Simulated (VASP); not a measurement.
AlN, 2 atoms in the cell. Symmetry: Fm-3m, No. 225, cubic system. The conventional cell has a = 4.009 Å, b = 4.009 Å, c = 4.009 Å, α = 90.00°, β = 90.00°, γ = 90.00°. Al (site symmetry m-3m) has 6 N at 2.00 Å within 2.7 Å. Within 2.7 Å of N (site symmetry m-3m) lie 6 Al at 2.00 Å. 

* Program: VASP 6.6.1
* Task: single point
* Functional: LDA
* Potentials or basis: VASP PAW LDA potentials, release 64 (Al, N)
* Cutoff: 600 eV
* k mesh: 8 × 8 × 8
* Occupations: gaussian, width 0.1 eV
* Spin: no spin polarisation
* Dipole correction: no
* Further INCAR settings: ALGO = Normal; EDIFF = 1e-06; NBANDS = 11

Potentials or basis: VASP PAW LDA potentials, release 64 (Al, N).

The run is started by

```sh
$ cat potpaw_LDA.64/Al/POTCAR potpaw_LDA.64/N/POTCAR > POTCAR
$ mpirun -np 1 vasp_std > vasp.out
```

Hardware: 1 thread of Intel(R) Xeon(R) Platinum 8259CL CPU @ 2.50GHz (Skylake/Cascade Lake) (shared host).

Question: How long does it take, and how much memory?

Answer: It took 4.1 s on 1 thread of Intel(R) Xeon(R) Platinum 8259CL CPU @ 2.50GHz (Skylake/Cascade Lake), with other jobs on the host, peak memory 0.12 GiB. Counts: scf iterations 11, k points 29.
